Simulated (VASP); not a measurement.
# Li in VASP: notebook

Runs on Li. Level: PBE. Tasks: single point.

Program: VASP 6.6.1. These are calculated values, not measurements. Logs are shortened: lines on timing, memory, paths and dates and some standing lists are left out, and cuts for length are marked.

**1. The cell of the first run**

The cell holds a slab with vacuum, 17 atoms: a = 6.980 Å, b = 6.045 Å, c = 20.403 Å, α = 90.00°, β = 90.00°, γ = 54.74°.

**2. Single point, PBE**

Input file INCAR:

```
  PREC = Accurate
  ENCUT = 520
  EDIFF = 1E-7
  ISMEAR = -1
  SIGMA = 0.05
  LREAL = Auto
  LASPH = True
  NELM = 80
  ALGO = Normal
  ISIF = 2
  LWAVE = False
  LCHARG = False
  GGA = PE
  NBANDS = 40
```

Input file KPOINTS:

```
Automatic mesh
0
Gamma
  4 4 1
```

Input file POSCAR:

```
Li
1.0
    6.9800000000      0.0000000000      0.0000000000
    3.4900000000      4.9356050000      0.0000000000
    0.0000000000      0.0000000000     20.4034080000
Li
17
Direct
   -0.2499999493      0.4999998987      0.0490114201
    0.2500000507      0.4999998987      0.0490114201
   -0.2500000000      1.0000000000      0.0490114201
    0.2500000000      1.0000000000      0.0490114201
    0.0005959152     -0.0021150396      0.1588697339
    0.5027346910     -0.0030117888      0.1624708480
    0.0022700422      0.4964550445      0.1598523639
    0.4999287754      0.4990705293      0.1643255872
   -0.2343791921      0.5016053756      0.2792142372
    0.2358116272      0.4958859147      0.2799904310
   -0.2436972232      1.0119087731      0.2744196460
    0.2448756507      0.9901916786      0.2746099083
    0.0202964027     -0.0291332066      0.3955603887
    0.5119722551     -0.0198149974      0.3813064955
    0.0083154256      0.4727817562      0.4103506630
    0.5173243685      0.4698504033      0.3893148145
    0.4036673137      0.8325731091      0.4997280356
```

Potentials or basis: VASP PAW PBE potentials, release 64 (Li_sv).

On the command line:

```bash
$ cat potpaw_PBE.64/Li_sv/POTCAR > POTCAR
$ mpirun -np 1 vasp_std > vasp.out
```

OUTCAR:

```text
PREC = Accurate
   ENCUT = 520
   EDIFF = 1E-7
   ISMEAR = -1
   LREAL = Auto
   LASPH = True
   NELM = 80
   ISIF = 2
   GGA = PE

 ion  position               nearest neighbor table
   1  0.750  0.500  0.049-
   2  0.250  0.500  0.049-
   3  0.750  0.000  0.049-
   4  0.250  0.000  0.049-
   5  0.001  0.998  0.159-
   6  0.503  0.997  0.162-
[... 9 lines left out ...]
  16  0.517  0.470  0.389-
  17  0.404  0.833  0.500-

  LATTYP: Found a base centered orthorhombic cell.
 ALAT       =     6.9800000000
 B/A-ratio  =     1.4142134670
 C/A-ratio  =     2.9231243553

  Lattice vectors:

 A1 = (   3.4900000000,  -4.9356050000,   0.0000000000)
 A2 = (   3.4900000000,   4.9356050000,   0.0000000000)
 A3 = (   0.0000000000,   0.0000000000,  20.4034080000)

Analysis of symmetry for initial positions (statically):
=====================================================================
 Subroutine PRICEL returns:
 Original cell was already a primitive cell.

 Routine SETGRP: Setting up the symmetry group for a
 base centered orthorhombic supercell.

 Subroutine GETGRP returns: Found  1 space group operations
 (whereof  1 operations were pure point group operations)
 out of a pool of  8 trial point group operations.

The static configuration has the point symmetry C_1 .

Analysis of symmetry for dynamics (positions and initial velocities):
=====================================================================
 Subroutine PRICEL returns:
 Original cell was already a primitive cell.

 Routine SETGRP: Setting up the symmetry group for a
 base centered orthorhombic supercell.

 Subroutine GETGRP returns: Found  1 space group operations
 (whereof  1 operations were pure point group operations)
 out of a pool of  8 trial point group operations.

The dynamic configuration has the point symmetry C_1 .

 Subroutine INISYM returns: Found  1 space group operations
 (whereof  1 operations are pure point group operations),
 and found     1 'primitive' translations

----------------------------------------------------------------------------------------

                                     Primitive cell

  volume of cell :     702.9081

  direct lattice vectors                    reciprocal lattice vectors
     6.980000000  0.000000000  0.000000000     0.143266476 -0.101304703  0.000000000
     3.490000000  4.935605000  0.000000000     0.000000000  0.202609407  0.000000000
     0.000000000  0.000000000 20.403408000     0.000000000  0.000000000  0.049011420

  length of vectors
     6.980000000  6.044857047 20.403408000     0.175464885  0.202609407  0.049011420

  position of ions in fractional coordinates (direct lattice)
     0.750000051  0.499999899  0.049011420
     0.250000051  0.499999899  0.049011420
     0.750000000  0.000000000  0.049011420
     0.250000000  0.000000000  0.049011420
     0.000595915  0.997884960  0.158869734
     0.502734691  0.996988211  0.162470848
[... 9 lines left out ...]
     0.517324368  0.469850403  0.389314814
     0.403667314  0.832573109  0.499728036

  ion indices of the primitive-cell ions
   primitive index   ion index
                 1           1
                 2           2
                 3           3
                 4           4
                 5           5
                 6           6
[... 9 lines left out ...]
                16          16
                17          17

----------------------------------------------------------------------------------------

 KPOINTS: Automatic mesh

Automatic generation of k-mesh.
 Grid dimensions read from file:
 generate k-points for:    4    4    1

 Generating k-lattice:

  Cartesian coordinates                     Fractional coordinates (reciprocal lattice)
     0.035816619 -0.025326176  0.000000000     0.250000000  0.000000000  0.000000000
     0.000000000  0.050652352  0.000000000     0.000000000  0.250000000  0.000000000
     0.000000000  0.000000000  0.049011420     0.000000000  0.000000000  1.000000000

  Length of vectors
     0.043866221  0.050652352  0.049011420

  Shift w.r.t. Gamma in fractional coordinates (k-lattice)
     0.000000000  0.000000000  0.000000000

 Subroutine IBZKPT returns following result:
 ===========================================

 Found     10 irreducible k-points:

 Following reciprocal coordinates:
            Coordinates               Weight
  0.000000  0.000000  0.000000      1.000000
  0.250000 -0.000000  0.000000      2.000000
  0.250000  0.250000  0.000000      2.000000
  0.500000 -0.000000  0.000000      1.000000
  0.500000  0.500000  0.000000      1.000000
  0.000000  0.250000  0.000000      2.000000
  0.500000  0.250000  0.000000      2.000000
 -0.250000  0.250000  0.000000      2.000000
 -0.250000  0.500000  0.000000      2.000000
  0.000000  0.500000  0.000000      1.000000
   k-points           NKPTS =     10   k-points in BZ     NKDIM =     10   number of bands    NBANDS=     40
   number of dos      NEDOS =    301   number of ions     NIONS =     17
   total plane-waves  NPLWV = 414720
   dimension x,y,z NGX =    54 NGY =   48 NGZ =  160
   dimension x,y,z NGXF=   108 NGYF=   96 NGZF=  320
   ions per type =              17
   NGX,Y,Z   is equivalent  to a cutoff of  12.86, 13.20, 13.04 a.u.
   NGXF,Y,Z  is equivalent  to a cutoff of  25.72, 26.40, 26.07 a.u.
 SYSTEM =  unknown system
   PREC   = accura    normal or accurate (medium, high low for compatibility)
   ISTART =      0    job   : 0-new  1-cont  2-samecut
   ICHARG =      2    charge: 1-file 2-atom 10-const
   ISPIN  =      1    spin polarized calculation?
   LNONCOLLINEAR =      F non collinear calculations
   LSORBIT =      F    spin-orbit coupling
   LASPH  =      T    aspherical Exc in radial PAW
   ENCUT  =  520.0 eV  38.22 Ry    6.18 a.u.  12.98 11.24 37.94*2*pi/ulx,y,z
   NELM   =     80;   NELMIN=  2; NELMDL= -5     # of ELM steps
   EDIFF  = 0.1E-06   stopping-criterion for ELM
   LREAL  =      T    real-space projection
   EDIFFG = 0.1E-05   stopping-criterion for IOM
   NSW    =      0    number of steps for IOM
   IBRION =     -1    ionic relax: 0-MD 1-quasi-New 2-CG
   NFREE  =      0    steps in history (QN), initial steepest desc. (CG)
   ISIF   =      2    stress and relaxation
   ISYM   =      2    0-nonsym 1-usesym 2-fastsym
   POTIM  = 0.5000    time-step for ionic-motion
   TEBEG  =    0.0;   TEEND  =   0.0 temperature during run
   PSTRESS=    0.0 pullay stress
   NELECT =      51.0000    total number of electrons
   NUPDOWN=      -1.0000    fix difference up-down
   EMIN   =  10.00;   EMAX   =-10.00  energy-range for DOS
   EFERMI =   0.00;   METHOD = LEGACY
   ISMEAR =    -1;   SIGMA  =   0.05  broadening in eV -4-tet -1-fermi 0-gaus
   EFERMI_NEDOS =   21; number of points for ismear=-14 and -15
   IALGO  =     38    algorithm
   IMIX   =      4    mixing-type and parameters
     AMIX     =   0.40;   BMIX     =  1.00
     AMIX_MAG =   1.60;   BMIX_MAG =  1.00
  volume/ion in A,a.u.               =      41.35       279.03
  Fermi-wavevector in a.u.,A,eV,Ry     =   0.682808  1.290320  6.343403  0.466227
  Thomas-Fermi vector in A             =   1.761989
   LORBIT       =      0    0 simple, 1 ext, 2 COOP (PROOUT), +10 PAW based schemes
   GGA     = PE    functional components
   LHFCALC =     F    Hartree Fock is set to
   AEXX    =    0.0000 exact exchange contribution
   IVDW    =     0    specifies the selected vdW correction
   LEPSILON=     F    determine dielectric tensor
   LRPA    =     F    only Hartree local field effects (RPA)
 non-spin polarized calculation
  energy-cutoff  :      520.00
  volume of cell :      702.91
 maximum number of plane-waves:     18950
 NGX is ok and might be reduce to    54

 number of electron      50.9999992 magnetization

 Free energy of the ion-electron system (eV)
  ---------------------------------------------------
  ext. energy  EPLUGINS =         0.00000000
  ---------------------------------------------------
  free energy    TOTEN  =       -29.95006769 eV

  energy without entropy =      -29.85577758  energy(sigma->0) =      -29.90292264

 E-fermi :  -0.9949     XC(G=0):  -4.3419

 val. band max:       -0.9999010805   @ k =   0.2500   0.2500   0.0000
 cond. band min:      -0.9405298290   @ k =   0.5000   0.5000   0.0000
 fundamental gap:      0.0593712516
 Fermi energy:        -0.9948877766

 k-point     1 :       0.0000    0.0000    0.0000
  band No.  band energies     occupation
      1     -49.2424      2.00000
      2     -48.1074      2.00000
      3     -48.0083      2.00000
      4     -48.0029      2.00000
      5     -47.9954      2.00000
      6     -47.9926      2.00000
[... 29 lines left out ...]
     36       1.6204      0.00000
     37       1.6880      0.00000

 k-point     2 :       0.2500   -0.0000    0.0000
  band No.  band energies     occupation
      1     -49.2424      2.00000
      2     -48.1074      2.00000
      3     -48.0073      2.00000
      4     -48.0032      2.00000
      5     -47.9955      2.00000
      6     -47.9932      2.00000
[... 29 lines left out ...]
     36       1.4234      0.00000
     37       1.8696      0.00000

 k-point     3 :       0.2500    0.2500    0.0000
  band No.  band energies     occupation
      1     -49.2424      2.00000
      2     -48.1073      2.00000
      3     -48.0073      2.00000
      4     -48.0032      2.00000
      5     -47.9955      2.00000
      6     -47.9932      2.00000
[... 29 lines left out ...]
     36       1.5852      0.00000
     37       1.8679      0.00000

 k-point     4 :       0.5000   -0.0000    0.0000
  band No.  band energies     occupation
      1     -49.2424      2.00000
      2     -48.1073      2.00000
      3     -48.0056      2.00000
      4     -48.0043      2.00000
      5     -47.9950      2.00000
      6     -47.9943      2.00000
[... 29 lines left out ...]
     36       1.1149      0.00000
     37       1.6643      0.00000

 k-point     5 :       0.5000    0.5000    0.0000
  band No.  band energies     occupation
      1     -49.2424      2.00000
      2     -48.1073      2.00000
      3     -48.0057      2.00000
      4     -48.0042      2.00000
      5     -47.9953      2.00000
      6     -47.9941      2.00000
[... 29 lines left out ...]
     36       1.1039      0.00000
     37       1.8250      0.00000

 k-point     6 :       0.0000    0.2500    0.0000
  band No.  band energies     occupation
      1     -49.2424      2.00000
      2     -48.1073      2.00000
      3     -48.0067      2.00000
      4     -48.0029      2.00000
      5     -47.9955      2.00000
      6     -47.9941      2.00000
[... 29 lines left out ...]
     36       1.2155      0.00000
     37       1.8212      0.00000

 k-point     7 :       0.5000    0.2500    0.0000
  band No.  band energies     occupation
      1     -49.2424      2.00000
      2     -48.1073      2.00000
      3     -48.0062      2.00000
      4     -48.0034      2.00000
      5     -47.9961      2.00000
      6     -47.9936      2.00000
[... 29 lines left out ...]
     36       1.2785      0.00000
     37       1.3670      0.00000

 k-point     8 :      -0.2500    0.2500    0.0000
  band No.  band energies     occupation
      1     -49.2424      2.00000
      2     -48.1073      2.00000
      3     -48.0052      2.00000
      4     -48.0035      2.00000
      5     -47.9959      2.00000
      6     -47.9946      2.00000
[... 29 lines left out ...]
     36       1.1731      0.00000
     37       1.4923      0.00000

 k-point     9 :      -0.2500    0.5000    0.0000
  band No.  band energies     occupation
      1     -49.2424      2.00000
      2     -48.1073      2.00000
      3     -48.0052      2.00000
      4     -48.0034      2.00000
      5     -47.9960      2.00000
      6     -47.9946      2.00000
[... 29 lines left out ...]
     36       1.1686      0.00000
     37       1.5561      0.00000

 k-point    10 :       0.0000    0.5000    0.0000
  band No.  band energies     occupation
      1     -49.2424      2.00000
      2     -48.1073      2.00000
      3     -48.0047      2.00000
      4     -48.0026      2.00000
      5     -47.9968      2.00000
      6     -47.9951      2.00000
[... 29 lines left out ...]
     36       1.3171      0.00000
     37       1.8053      0.00000
 [bands above 37 left out]

------------------------ aborting loop because EDIFF is reached ----------------------------------------

  FORCE on cell =-STRESS in cart. coord.  units (eV):
  Direction    XX          YY          ZZ          XY          YZ          ZX
  --------------------------------------------------------------------------------------
  -------------------------------------------------------------------------------------
  Total       -1.3337200     -1.0566097     -0.1352289      0.2006647      0.0647809      0.0103960
  in kB       -3.0400219     -2.4083891     -0.3082348      0.4573862      0.1476586      0.0236961
  external PRESSURE =      -1.9188819 kB  Pullay stress =       0.0000000 kB

 VOLUME and BASIS-vectors are now :
 -----------------------------------------------------------------------------
  energy-cutoff  :      520.00
  volume of cell :      702.91
      direct lattice vectors                 reciprocal lattice vectors
     6.980000000  0.000000000  0.000000000     0.143266476 -0.101304703  0.000000000
     3.490000000  4.935605000  0.000000000     0.000000000  0.202609407  0.000000000
     0.000000000  0.000000000 20.403408000     0.000000000  0.000000000  0.049011420

 POSITION                                       TOTAL-FORCE (eV/Angst)
 -----------------------------------------------------------------------------------
      6.98000      2.46780      1.00000        -0.019439     -0.007373      0.010854
      3.49000      2.46780      1.00000         0.018687     -0.005970      0.006385
      5.23500      0.00000      1.00000        -0.013474      0.002415     -0.011010
      1.74500      0.00000      1.00000         0.016077      0.008887     -0.012943
      3.48678      4.92517      3.24148        -0.000458     -0.000116     -0.005990
      6.98858      4.92074      3.31496        -0.003662      0.000292      0.000655
[... 9 lines left out ...]
      5.25070      2.31900      7.94335         0.001770     -0.006606      0.003219
      5.72328      4.10925     10.19615         0.005714      0.026319      0.014708
 -----------------------------------------------------------------------------------
    total drift:                                0.000871      0.001408     -0.001331

  FREE ENERGIE OF THE ION-ELECTRON SYSTEM (eV)
  ---------------------------------------------------
  free  energy   TOTEN  =       -29.9500676904 eV

  energy  without entropy=      -29.8557775826  energy(sigma->0) =      -29.90292264
```

Run time: 12 min. Hardware: 1 thread of Intel Xeon 6975P-C (Granite Rapids), shared host; peak memory 0.79 GiB.

What came out:

| Quantity | Value |
| --- | --- |
| Free energy | -29.9501 eV |
| Largest force | 0.031 eV/Å |
| Band gap on the k mesh | zero (an odd number of electrons rules out a gap without spin polarisation) |

Forces on the atoms (eV/Å):
```
Li  -0.019 -0.007  0.011
Li   0.019 -0.006  0.006
Li  -0.013  0.002 -0.011
Li   0.016  0.009 -0.013
Li   0.000  0.000 -0.006
Li  -0.004  0.000  0.001
Li   0.001  0.002 -0.001
Li   0.001  0.000 -0.004
Li   0.006  0.011  0.004
Li  -0.006 -0.011  0.005
Li   0.005  0.011  0.002
Li  -0.006 -0.009 -0.002
Li  -0.013 -0.006 -0.010
Li   0.007 -0.008 -0.009
Li   0.000 -0.008  0.009
Li   0.002 -0.007  0.003
Li   0.006  0.026  0.015
```

Levels at points of the mesh, in eV from the Fermi level:
| k point | band 22 | band 23 | band 24 | band 25 | band 26 | band 27 | band 28 | band 29 |
| --- | --- | --- | --- | --- | --- | --- | --- | --- |
| (0.00, 0.00, 0.00) | -0.08 | -0.06 | -0.03 | -0.01 | 0.14 | 0.18 | 0.19 | 0.24 |
| (0.50, 0.00, 0.00) | -1.06 | -0.90 | -0.30 | -0.24 | 0.08 | 0.21 | 0.33 | 0.34 |
| (0.50, 0.50, 0.00) | -1.06 | -0.86 | -0.28 | -0.26 | 0.05 | 0.25 | 0.30 | 0.35 |
| (0.00, 0.50, 0.00) | -1.08 | -1.07 | -0.75 | -0.58 | -0.48 | -0.47 | 0.34 | 0.43 |

Caveat: the cutoff is under 1.25 times the usual one of these potentials, so pressure, stress and relaxed cells hold a basis-set (Pulay) error; there is no dipole correction, which matters where the two faces differ.

[end of part 1 of 2]

The gap in the log of VASP goes by the Fermi energy; the results here count the filled bands.